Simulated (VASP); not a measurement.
# BaTiO3 (P1) in VASP: settings compared

The runs below take BaTiO3 through single point, with PBE, LDA+U, PBEsol+U.

Program: VASP 6.6.1. These are calculated values, not measurements. Logs are shortened: lines on timing, memory, paths and dates and some standing lists are left out, and cuts for length are marked.

**1. The cell of the first run**

The typed cell holds 10 atoms: a = 4.000 Å, b = 4.018 Å, c = 8.000 Å, α = 90.00°, β = 90.00°, γ = 90.00°.

**2. Single point, PBE**

Input file INCAR:

```
SYSTEM = BaTiO3
PREC = Accurate
ENCUT = 520
EDIFF = 1E-6
ISMEAR = -1
SIGMA = 0.05
LREAL = .False.
LASPH = .True.
NELM = 60
ALGO = Normal
ISIF = 2
LWAVE = .False.
LCHARG = .False.
GGA = PE
NBANDS = 51
```

Input file KPOINTS:

```
Automatic mesh
0
Gamma
  7 7 4
  0 0 0
```

Input file POSCAR:

```
BaTiO3
1.0
   -3.9998000000      0.0000000000      0.0000000000
    0.0000000000      0.0000000000     -4.0180000000
    0.0000000000     -7.9996000000      0.0000000000
Ba Ti O
2 2 6
Direct
    0.0014435500      0.0230418600      0.5075926300
    0.9985564500      0.9769581400      0.9924073700
    0.4803298900      0.5631888500      0.2357999500
    0.5196701100      0.4728111500      0.7642000500
    0.4938005300      0.9659728700      0.2581500200
    0.5061994700      0.0020271300      0.7418499800
    0.5076103700      0.4993320300      0.5074435600
    0.4923896300      0.4706679700      0.9925564400
    0.0152243000      0.4884056200      0.2711337500
    0.9847757000      0.4815943800      0.7288662500
```

Potentials or basis: VASP PAW PBE potentials, release 64 (Ba_sv, Ti_sv, O).

On the command line:

```
$ cat potpaw_PBE.64/Ba_sv/POTCAR potpaw_PBE.64/Ti_sv/POTCAR potpaw_PBE.64/O/POTCAR > POTCAR
$ mpirun -np 1 vasp_std > vasp.out
```

OUTCAR:

```text
SYSTEM = BaTiO3
   PREC = Accurate
   ENCUT = 520
   EDIFF = 1E-6
   ISMEAR = -1
   LREAL = .False.
   LASPH = .True.
   NELM = 60
   ISIF = 2
   GGA = PE

 ion  position               nearest neighbor table
   1  0.001  0.023  0.508-  10 2.56   9 2.66   6 2.73   7 2.75   6 2.76   7 2.79  10 2.81   5 2.81
                             5 2.86   9 2.86   7 2.89   7 2.92   4 3.35   4 3.43   3 3.44   3 3.53
   2  0.999  0.977  0.992-   8 2.80   6 2.81   8 2.83   8 2.84   6 2.85   8 2.87  10 2.90   5 2.91
                            10 2.93   5 2.93   9 2.97   9 3.03   3 3.20   3 3.29   4 3.31   4 3.33
   3  0.480  0.563  0.236-   5 1.63   9 1.91   8 1.98   9 2.18   7 2.19   5 2.41   2 3.20   2 3.29
                             1 3.44   1 3.53   2 3.61   1 3.62   2 3.69   1 3.71
   4  0.520  0.473  0.764-   8 1.83  10 1.88   6 1.90   7 2.06   6 2.13  10 2.16   2 3.31   2 3.33
                             1 3.35   2 3.41   1 3.43   2 3.43   1 3.58   1 3.66
   5  0.494  0.966  0.258-   3 1.63   3 2.41   1 2.81   1 2.86   2 2.91   2 2.93
   6  0.506  0.002  0.742-   4 1.90   4 2.13   1 2.73   1 2.76   2 2.81   2 2.85
   7  0.508  0.499  0.507-   4 2.06   3 2.19   1 2.75   1 2.79   1 2.89   1 2.92
   8  0.492  0.471  0.993-   4 1.83   3 1.98   2 2.80   2 2.83   2 2.84   2 2.87
   9  0.015  0.488  0.271-   3 1.91   3 2.18   1 2.66   1 2.86   2 2.97   2 3.03
  10  0.985  0.482  0.729-   4 1.88   4 2.16   1 2.56   1 2.81   2 2.90   2 2.93

  LATTYP: Found a simple orthorhombic cell.
 ALAT       =     3.9998000000
 B/A-ratio  =     1.0045502275
 C/A-ratio  =     2.0000000000

  Lattice vectors:

 A1 = (  -3.9998000000,   0.0000000000,   0.0000000000)
 A2 = (   0.0000000000,   0.0000000000,  -4.0180000000)
 A3 = (   0.0000000000,  -7.9996000000,   0.0000000000)

Analysis of symmetry for initial positions (statically):
=====================================================================
 Subroutine PRICEL returns:
 Original cell was already a primitive cell.

 Routine SETGRP: Setting up the symmetry group for a
 simple orthorhombic supercell.

 Subroutine GETGRP returns: Found  1 space group operations
 (whereof  1 operations were pure point group operations)
 out of a pool of  8 trial point group operations.

The static configuration has the point symmetry C_1 .

Analysis of symmetry for dynamics (positions and initial velocities):
=====================================================================
 Subroutine PRICEL returns:
 Original cell was already a primitive cell.

 Routine SETGRP: Setting up the symmetry group for a
 simple orthorhombic supercell.

 Subroutine GETGRP returns: Found  1 space group operations
 (whereof  1 operations were pure point group operations)
 out of a pool of  8 trial point group operations.

The dynamic configuration has the point symmetry C_1 .

 Subroutine INISYM returns: Found  1 space group operations
 (whereof  1 operations are pure point group operations),
 and found     1 'primitive' translations

----------------------------------------------------------------------------------------

                                     Primitive cell

  volume of cell :     128.5631

  direct lattice vectors                    reciprocal lattice vectors
    -3.999800000  0.000000000  0.000000000    -0.250012501  0.000000000  0.000000000
     0.000000000  0.000000000 -4.018000000     0.000000000  0.000000000 -0.248880040
     0.000000000 -7.999600000  0.000000000     0.000000000 -0.125006250  0.000000000

  length of vectors
     3.999800000  4.018000000  7.999600000     0.250012501  0.248880040  0.125006250

  position of ions in fractional coordinates (direct lattice)
     0.001443550  0.023041860  0.507592630
     0.998556450  0.976958140  0.992407370
     0.480329890  0.563188850  0.235799950
     0.519670110  0.472811150  0.764200050
     0.493800530  0.965972870  0.258150020
     0.506199470  0.002027130  0.741849980
     0.507610370  0.499332030  0.507443560
     0.492389630  0.470667970  0.992556440
     0.015224300  0.488405620  0.271133750
     0.984775700  0.481594380  0.728866250

  ion indices of the primitive-cell ions
   primitive index   ion index
                 1           1
                 2           2
                 3           3
                 4           4
                 5           5
                 6           6
                 7           7
                 8           8
                 9           9
                10          10

----------------------------------------------------------------------------------------

 KPOINTS: Automatic mesh

Automatic generation of k-mesh.
 Grid dimensions read from file:
 generate k-points for:    7    7    4

 Generating k-lattice:

  Cartesian coordinates                     Fractional coordinates (reciprocal lattice)
    -0.035716072  0.000000000  0.000000000     0.142857143  0.000000000  0.000000000
[... 37 lines left out ...]
   ICHARG =      2    charge: 1-file 2-atom 10-const
   ISPIN  =      1    spin polarized calculation?
   LNONCOLLINEAR =      F non collinear calculations
   LSORBIT =      F    spin-orbit coupling
   LASPH  =      T    aspherical Exc in radial PAW
   ENCUT  =  520.0 eV  38.22 Ry    6.18 a.u.   7.44  7.47 14.87*2*pi/ulx,y,z
   NELM   =     60;   NELMIN=  2; NELMDL= -5     # of ELM steps
   EDIFF  = 0.1E-05   stopping-criterion for ELM
   LREAL  =      F    real-space projection
   EDIFFG = 0.1E-04   stopping-criterion for IOM
   NSW    =      0    number of steps for IOM
   IBRION =     -1    ionic relax: 0-MD 1-quasi-New 2-CG
   NFREE  =      0    steps in history (QN), initial steepest desc. (CG)
   ISIF   =      2    stress and relaxation
   ISYM   =      2    0-nonsym 1-usesym 2-fastsym
   POTIM  = 0.5000    time-step for ionic-motion
   TEBEG  =    0.0;   TEEND  =   0.0 temperature during run
   PSTRESS=    0.0 pullay stress
   NELECT =      80.0000    total number of electrons
   NUPDOWN=      -1.0000    fix difference up-down
   EMIN   =  10.00;   EMAX   =-10.00  energy-range for DOS
   EFERMI =   0.00;   METHOD = LEGACY
   ISMEAR =    -1;   SIGMA  =   0.05  broadening in eV -4-tet -1-fermi 0-gaus
   EFERMI_NEDOS =   21; number of points for ismear=-14 and -15
   IALGO  =     38    algorithm
   IMIX   =      4    mixing-type and parameters
     AMIX     =   0.40;   BMIX     =  1.00
     AMIX_MAG =   1.60;   BMIX_MAG =  1.00
  volume/ion in A,a.u.               =      12.86        86.76
  Fermi-wavevector in a.u.,A,eV,Ry     =   1.397653  2.641181 26.578078  1.953434
  Thomas-Fermi vector in A             =   2.520888
   LORBIT       =      0    0 simple, 1 ext, 2 COOP (PROOUT), +10 PAW based schemes
   GGA     = PE    functional components
   LHFCALC =     F    Hartree Fock is set to
   AEXX    =    0.0000 exact exchange contribution
   IVDW    =     0    specifies the selected vdW correction
   LEPSILON=     F    determine dielectric tensor
   LRPA    =     F    only Hartree local field effects (RPA)
 non-spin polarized calculation
  energy-cutoff  :      520.00
  volume of cell :      128.56
 maximum number of plane-waves:      3502
 NGX is ok and might be reduce to    30

 number of electron      79.9999983 magnetization

 Free energy of the ion-electron system (eV)
  ---------------------------------------------------
  ext. energy  EPLUGINS =         0.00000000
  ---------------------------------------------------
  free energy    TOTEN  =       -78.21224554 eV

  energy without entropy =      -78.21224544  energy(sigma->0) =      -78.21224549

 E-fermi :   5.3665     XC(G=0): -11.2129

 val. band max:        4.6576094651   @ k =   0.4286  -0.4286   0.0000
 cond. band min:       6.0035165042   @ k =   0.0000   0.0000   0.0000
 fundamental gap:      1.3459070391
 Fermi energy:         5.3665404490

 k-point     1 :       0.0000    0.0000    0.0000
  band No.  band energies     occupation
      1     -52.4222      2.00000
      2     -52.3238      2.00000
      3     -29.0073      2.00000
      4     -28.7645      2.00000
      5     -28.6819      2.00000
      6     -28.6748      2.00000
[... 43 lines left out ...]
     50       8.5542      0.00000
     51       9.1249      0.00000
[... 1240 lines left out ...]
     50      10.3368      0.00000
     51      11.3011      0.00000

 [... further k-points ...]

------------------------ aborting loop because EDIFF is reached ----------------------------------------

  FORCE on cell =-STRESS in cart. coord.  units (eV):
  Direction    XX          YY          ZZ          XY          YZ          ZX
  --------------------------------------------------------------------------------------
  -------------------------------------------------------------------------------------
  Total        6.2850515      7.5474875     14.9758991      0.3543936      1.1692559     -0.1389841
  in kB       78.3254580     94.0581653    186.6323858      4.4165180     14.5714809     -1.7320456
  external PRESSURE =     119.6720030 kB  Pullay stress =       0.0000000 kB

 VOLUME and BASIS-vectors are now :
 -----------------------------------------------------------------------------
  energy-cutoff  :      520.00
  volume of cell :      128.56
      direct lattice vectors                 reciprocal lattice vectors
    -3.999800000  0.000000000  0.000000000    -0.250012501  0.000000000  0.000000000
     0.000000000  0.000000000 -4.018000000     0.000000000  0.000000000 -0.248880040
     0.000000000 -7.999600000  0.000000000     0.000000000 -0.125006250  0.000000000

 POSITION                                       TOTAL-FORCE (eV/Angst)
 -----------------------------------------------------------------------------------
     -0.00577     -4.06054     -0.09258        -0.032851      0.535715      0.711767
     -3.99403     -7.93886     -3.92542        -0.036618      0.071922     -0.625494
     -1.92122     -1.88631     -2.26289        -0.099389     -3.810032      5.822386
     -2.07858     -6.11329     -1.89976         0.018496      5.533233     -0.108739
     -1.97510     -2.06510     -3.88128        -0.370993      1.002309     -4.547754
     -2.02470     -5.93450     -0.00815         0.350057     -1.654167      0.368955
     -2.03034     -4.05935     -2.00632         0.295950      0.573857     -0.086219
     -1.96946     -7.94005     -1.89114        -0.051176     -1.950627     -0.563606
     -0.06089     -2.16896     -1.96241         0.413332      2.224864     -0.353517
     -3.93891     -5.83064     -1.93505        -0.486808     -2.527073     -0.617779
 -----------------------------------------------------------------------------------
    total drift:                               -0.000319      0.000520      0.000332

  FREE ENERGIE OF THE ION-ELECTRON SYSTEM (eV)
  ---------------------------------------------------
  free  energy   TOTEN  =       -78.2122455428 eV

  energy  without entropy=      -78.2122454366  energy(sigma->0) =      -78.21224549
```

Wall time 10 min (1 thread of Intel Xeon Platinum 8488C (Sapphire Rapids), shared host); peak memory 0.6 GiB.

Results:

```yaml
Free_energy: -78.2122 eV
Pressure: 12.0 GPa
Largest_force: 6.959 eV/Å
Band_gap_on_the_k_mesh: 1.35 eV (least direct gap 1.51 eV)
```

Forces on the atoms (eV/Å):
```
Ba  -0.033  0.536  0.712
Ba  -0.037  0.072 -0.625
Ti  -0.099 -3.810  5.822
Ti   0.018  5.533 -0.109
O   -0.371  1.002 -4.548
O    0.350 -1.654  0.369
O    0.296  0.574 -0.086
O   -0.051 -1.951 -0.564
O    0.413  2.225 -0.354
O   -0.487 -2.527 -0.618
```

Levels at points of the mesh, in eV from the valence-band top:
```csv
k point,band 38,band 39,band 40,band 41,band 42,band 43
"(0.00, 0.00, 0.00)",-0.79,-0.44,-0.16,1.35,1.53,1.81
"(0.00, 0.00, 0.50)",-1.33,-0.50,-0.27,1.41,1.93,2.19
```

Caveat: the stress differs along the axes, from 8 to 19 GPa; spin-orbit coupling is left out, which moves the levels of the heavy elements; forces of over 1 eV/Å act on the atoms, so gaps and moduli don't describe the material at rest. A k mesh can miss the band edges.

**3. Single point, LDA+U**

Input file INCAR:

```
PREC     = Accurate       # precision mode
ENCUT    = 600            # plane-wave cutoff, eV
EDIFF    = 1E-6           # SCF threshold, eV
ISMEAR   = -1             # smearing method
SIGMA    = 0.05           # smearing width, eV
LREAL    = F              # projectors in reciprocal space
LASPH    = T              # aspherical terms in the spheres
NELM     = 200            # most SCF steps
ALGO     = Normal         # electronic algorithm
ISIF     = 2              # what is computed and relaxed
LWAVE    = F              # write WAVECAR
LCHARG   = T              # write CHGCAR
LMAXMIX  = 4              # l up to which the mixer works
LDAU     = T              # DFT+U
LDAUTYPE = 2            
LDAUL    = -1 2 -1        # shell
LDAUU    = 0 5 0          # U, eV
LDAUJ    = 0 0 0        
LDAUPRINT= 1            
GGA      = CA             # functional
LVHAR    = T            
NBANDS   = 51             # bands
GGA_COMPAT= F            
KPAR     = 4
```

Input file KPOINTS:

```
Automatic mesh
0
Gamma
  7 7 4
```

POSCAR is that of step 2.

Potentials or basis: VASP PAW LDA potentials, release 64 (Ba_sv, Ti_sv, O).

On the command line:

```
$ cat potpaw_LDA.64/Ba_sv/POTCAR potpaw_LDA.64/Ti_sv/POTCAR potpaw_LDA.64/O/POTCAR > POTCAR
$ mpirun -np 4 vasp_std > vasp.out
```

Wall time 3.5 min (4 MPI ranks of Intel Xeon Platinum 8259CL at 2.50GHz (Skylake/Cascade Lake), shared host); peak memory 0.68 GiB.

It converged, with:

```
Free energy            : -79.2508 eV
Pressure               : 5.9 GPa
Largest force          : 8.372 eV/Å
Band gap on the k mesh : 1.79 eV (least direct gap 1.97 eV)
```

Forces on the atoms (eV/Å):
```
Ba  -0.029  0.547  0.654
Ba  -0.047  0.073 -0.652
Ti  -0.633 -3.927  7.367
Ti   0.698  6.043 -0.719
O   -0.376  0.904 -5.960
O    0.292 -1.666  0.842
O    0.279  0.562 -0.067
O   -0.029 -2.230 -0.550
O    0.890  2.183 -0.368
O   -1.044 -2.488 -0.545
```

Stress tensor (GPa, compression positive):
```
 1.48 -0.02  0.11
-0.02  2.70  1.96
 0.11  1.96 13.64
```

Levels at points of the mesh, in eV from the valence-band top:
| k point | band 38 | band 39 | band 40 | band 41 | band 42 | band 43 |
| --- | --- | --- | --- | --- | --- | --- |
| (0.00, 0.00, 0.00) | -0.86 | -0.45 | -0.18 | 1.79 | 1.96 | 2.14 |
| (0.00, 0.00, 0.50) | -1.42 | -0.51 | -0.27 | 1.85 | 2.37 | 2.51 |

Eigenvalues of the final occupation matrices:
```tsv
site	spin	trace	eigenvalues
site 3 d	1	0.94	0.09 0.14 0.15 0.21 0.34
site 3 d	2	0.94	0.09 0.14 0.15 0.21 0.34
site 4 d	1	0.84	0.10 0.11 0.12 0.24 0.26
site 4 d	2	0.84	0.10 0.11 0.12 0.24 0.26
```

Caveat: the stress differs along the axes, from 1 to 14 GPa; spin-orbit coupling is left out, which moves the levels of the heavy elements; forces of over 1 eV/Å act on the atoms, so gaps and moduli don't describe the material at rest. A k mesh can miss the band edges.

**4. Single point, PBEsol+U**

Input file INCAR:

```
SYSTEM = BaTiO3
ALGO     = Normal         ! electronic algorithm
EDIFF    = 1E-6           ! SCF threshold, eV
ENCUT    = 520            ! plane-wave cutoff, eV
GGA      = PS             ! functional
ISIF     = 2              ! what is computed and relaxed
ISMEAR   = -1             ! smearing method
KPAR     = 4            
LASPH    = .TRUE.         ! aspherical terms in the spheres
LCHARG   = .FALSE.        ! write CHGCAR
LDAU     = .TRUE.         ! DFT+U
LDAUJ    = 0 0 0        
LDAUL    = -1 2 -1        ! shell
LDAUPRINT= 1            
LDAUTYPE = 2            
LDAUU    = 0 1 0          ! U, eV
LMAXMIX  = 4              ! l up to which the mixer works
LREAL    = .FALSE.        ! projectors in reciprocal space
LWAVE    = .FALSE.        ! write WAVECAR
NBANDS   = 51             ! bands
NELM     = 150            ! most SCF steps
PREC     = Accurate       ! precision mode
SIGMA    = 0.05           ! smearing width, eV
```

Input file KPOINTS:

```
k-points
0
G
  7 7 4
  0 0 0
```

POSCAR is that of step 3.

Potentials or basis: VASP PAW PBE potentials, release 64 (Ba_sv, Ti_sv, O).

On the command line:

```
$ cat potpaw_PBE.64/Ba_sv/POTCAR potpaw_PBE.64/Ti_sv/POTCAR potpaw_PBE.64/O/POTCAR > POTCAR
$ mpirun -np 4 vasp_std > vasp.out
```

It took 7.1 min on 4 MPI ranks of Oxide Virtual Turin-like, shared host; peak memory 0.56 GiB.

Results (log left out):

| Property | Result |
| --- | --- |
| Free energy | -80.7725 eV |
| Pressure | 6.7 GPa |
| Largest force | 7.142 eV/Å |
| Band gap on the k mesh | 1.41 eV (least direct gap 1.58 eV) |

Forces in eV/Å, atoms in the order of the input:
```
Ba  -0.029  0.509  0.666
Ba  -0.041  0.093 -0.622
Ti  -0.173 -3.804  6.042
Ti   0.124  5.586 -0.197
O   -0.358  0.974 -4.707
O    0.324 -1.640  0.418
O    0.286  0.540 -0.076
O   -0.048 -1.958 -0.570
O    0.462  2.188 -0.374
O   -0.548 -2.489 -0.579
```

Stress tensor (GPa, compression positive):
```
 2.54  0.38 -0.14
 0.38  3.99  1.52
-0.14  1.52 13.59
```

Levels at points of the mesh, in eV from the valence-band top:
| k point | band 36 | band 37 | band 38 | band 39 | band 40 | band 41 | band 42 | band 43 | band 44 | band 45 |
| --- | --- | --- | --- | --- | --- | --- | --- | --- | --- | --- |
| (0.00, 0.00, 0.00) | -1.82 | -1.63 | -0.80 | -0.44 | -0.17 | 1.41 | 1.59 | 1.85 | 2.82 | 3.22 |
| (0.00, 0.00, 0.50) | -1.89 | -1.73 | -1.36 | -0.51 | -0.28 | 1.47 | 2.01 | 2.24 | 2.84 | 2.96 |

Eigenvalues of the final occupation matrices:
```csv
site,spin,trace,eigenvalues
site 3 d,1,1.01,0.11 0.16 0.17 0.23 0.34
site 3 d,2,1.01,0.11 0.16 0.17 0.23 0.34
site 4 d,1,0.91,0.12 0.13 0.14 0.25 0.27
site 4 d,2,0.91,0.12 0.13 0.14 0.25 0.27
```

Caveat: the stress differs along the axes, from 3 to 14 GPa; the PAW data sets were made with another functional, which shifts forces and pressure a little; spin-orbit coupling is left out, which moves the levels of the heavy elements.

**5. The runs side by side**

| level | potentials or basis | U | cutoff (eV) | gap on the mesh (eV) | pressure (GPa) | largest force (eV/Å) |
| --- | --- | --- | --- | --- | --- | --- |
| PBE | VASP PAW PBE potentials, release 64 (Ba_sv, Ti_sv, O) | - | 520 | 1.35 | 12.0 | 6.96 |
| LDA+U | VASP PAW LDA potentials, release 64 (Ba_sv, Ti_sv, O) | Ti d U = 5.0 eV | 600 | 1.79 | 5.9 | 8.37 |
| PBEsol+U | VASP PAW PBE potentials, release 64 (Ba_sv, Ti_sv, O) | Ti d U = 1.0 eV | 520 | 1.41 | 6.7 | 7.14 |

Alike in all rows: task single point; no spin polarisation; cell as given; k mesh 7 × 7 × 4; smearing fermi-dirac 0.05 eV.

Caveats: spin-orbit coupling is left out, which moves the levels of the heavy elements; forces of over 1 eV/Å act on the atoms, so gaps and moduli don't describe the material at rest (at least some runs); the stress differs along the axes, from 8 to 19 GPa (at least some runs); the stress differs along the axes, from 1 to 14 GPa (at least some runs); the stress differs along the axes, from 3 to 14 GPa (at least some runs); the PAW data sets were made with another functional, which shifts forces and pressure a little (at least some runs).

Absolute energies hang on the potentials; compare differences alone.
